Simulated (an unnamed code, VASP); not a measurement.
## One calculation of H2Os, two programs

```xyz
3
Lattice="2.4343 0.0000 0.0000 0.0000 2.4343 0.0000 0.0000 0.0000 4.4120" Properties=species:S:1:pos:R:3 pbc="T T T"
H     1.2171    1.2171    2.2060
H     0.0000    0.0000    2.2060
Os    0.0000    0.0000    0.0000
```

Alike in both runs: task single point; functional PBE; k mesh 8 × 8 × 4; occupations gaussian, width 0.1 eV; no spin polarisation.

|  | VASP | unnamed code |
| --- | --- | --- |
| version | VASP 6.6.1 | unnamed code |
| potentials or method | VASP PAW PBE potentials, release 64 (H, Os) | scalar-relativistic, plane waves, PAW |
| plane-wave cutoff (eV) | 520 | 420 |
| valence electrons in the cell | 10 | 18 |

|  | VASP | unnamed code | unnamed code less VASP |
| --- | --- | --- | --- |
| gap on the k mesh at the Fermi level (eV) | none | none | - |
| pressure (GPa) | -3.3 | -2.9 | +0.42 |
| traceless stress, the component that is largest in VASP (GPa) | -25.62 | -26.15 | -0.529 |

A gap of «none» marks a metal or a gap that the smearing closes. The functional is the same, so the differences come from potentials, cutoffs and numerics. VASP's potentials hold 10 valence electrons a cell and the unnamed code's 18, so a difference there can come from the potentials and not from the codes.

Spin-orbit coupling is off throughout.

Time and hardware:

- unnamed code: 0.87 s of wall time on 1 thread of an Arm Neoverse V2, started by `dft run input.yaml --threads 1 --pin off --max-ram 2560MiB --backend cpu --events-out ev --progress --plain --runs-dir out`.

Each time is that of a single run on a shared host, so it is rough. A time includes anything else that the run computed. The unnamed code was a development build. These times show the scale of the cost.
